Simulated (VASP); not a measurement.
Crystal: Li2S.

```
Li S
1.0
     0.00000    2.84529    2.84529
     2.84529    0.00000    2.84529
     2.84529    2.84529    0.00000
Li S
2 1
Direct
  0.25000 0.25000 0.25000
  0.75000 0.75000 0.75000
  0.00000 0.00000 0.00000
```

Base run:

* Program: VASP 6.6.1
* Functional: PBE
* Potentials or basis: VASP PAW PBE potentials, release 64 (Li_sv, S)
* Cutoff: 650 eV
* k mesh: 6 × 6 × 6
* Occupations: gaussian, width 0.01 eV
* Spin: no spin polarisation

Its results: band gap on the k mesh 3.39 eV (least direct gap 4.29 eV).

The run is repeated on the same cell with these changes: functional from PBE to PBE0; further incar settings from ALGO = Normal; EDIFF = 1e-08 to ALGO = Normal; EDIFF = 1e-06; NBANDS = 13. What comes out?

Band gap on the k mesh 5.03 eV (least direct gap 6.05 eV).

A k mesh can miss the band edges.

Timing: of two timed runs behind this (inputs of 3 atoms), the shorter took 3 min of wall time and the longer 18 min, on one MPI rank of Intel Xeon 6975P-C (Granite Rapids) or Intel Xeon Platinum 8488C (Sapphire Rapids). The hosts were shared, so the times are rough.
